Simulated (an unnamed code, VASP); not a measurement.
## LiTi: VASP beside the unnamed code

INCAR

```
SYSTEM = LiTi
PREC = Accurate
ENCUT = 600
EDIFF = 1E-6
ISMEAR = 0
SIGMA = 0.1
LREAL = .False.
LASPH = .True.
NELM = 100
ALGO = Normal
ISIF = 3
LWAVE = .False.
LCHARG = .False.
GGA = PE
IBRION = 2
NSW = 90
EDIFFG = -0.04
```

KPOINTS

```
regular mesh
0
Gamma
  6 6 6
  0 0 0
```

The input POSCAR:

```
LiTi
1.0
    0.0000000000      2.3636633300      2.3636633300
    2.3636633300      0.0000000000      2.3636633300
    2.3636633300      2.3636633300      0.0000000000
Li Ti
1 1
Direct
    0.7500000000      0.7500000000      0.7500000000
    0.0000000000      0.0000000000      0.0000000000
```

Input for the unnamed code:

```yaml
crystal:
  lattice:
    - [0.0, 2.36366333, 2.36366333]
    - [2.36366333, 0.0, 2.36366333]
    - [2.36366333, 2.36366333, 0.0]
  atoms:
    - { symbol: Li, position: [0.75, 0.75, 0.75] }
    - { symbol: Ti, position: [0.0, 0.0, 0.0] }
basis:
  ecutwfc: 420
kpoints:
  mp_grid: { grid: [6, 6, 6] }
hamiltonian:
  xc: pbe
scf:
  occupations: { method: gaussian, width: 0.1 }
  lower_state_search: "off"
output:
  forces: true
  stress: true
  eigenvalues: true
relax:
  adjacent_minimum: "off"
  f_tol: 0.04
  max_steps: 70
  cell: { stress_tol: 0.4 }
```

Change from the starting cell: species swapped into the CdS type (F-43m, No. 216).

Alike in both runs: task relaxation of cell and atoms; functional PBE; k mesh 6 × 6 × 6; occupations gaussian, width 0.1 eV; no spin polarisation.

|  | VASP | unnamed code |
| --- | --- | --- |
| version | VASP 6.6.1 | unnamed code |
| potentials or method | VASP PAW PBE potentials, release 64 (Li_sv, Ti_sv), cutoff 600 eV | scalar-relativistic, plane waves, PAW |
| valence electrons in the cell | 15 | 15 |

```tsv
	VASP	unnamed code	unnamed code less VASP
gap on the k mesh at the Fermi level, each at its own relaxed structure (eV)	none	none	-
relaxed volume (Å³/atom)	20.63	22.02	+1.385
relaxed cell length with the largest relative difference (Å)	3.879	3.964	+0.0849
```

A gap of «none» marks a metal or a gap that the smearing closes. One of these differences is far larger than is usual between the two programs; its cause wasn't traced.

The k mesh is coarse, so the values compare programs but aren't converged. Noted on VASP's run: the cutoff is short for stress, so the pressure is rough; the volume moved by over 15 %.

How long it took:

|  | VASP | unnamed code |
| --- | --- | --- |
| wall time | not given | 7 s |
| run on | 1 core | 1 thread |
| processor | Intel Xeon 6975P-C (Granite Rapids) | Arm Neoverse V2 |
| launch command | `mpirun -np 1 vasp_std > vasp.out` | `dft run input.yaml --threads 1 --pin off --max-ram 2560MiB --backend cpu --events-out ev --progress --plain --runs-dir out` |

Each run was timed once on a shared host, so it is rough. The unnamed code's time covers its whole relaxation, of 9 steps. The unnamed code was a development build.
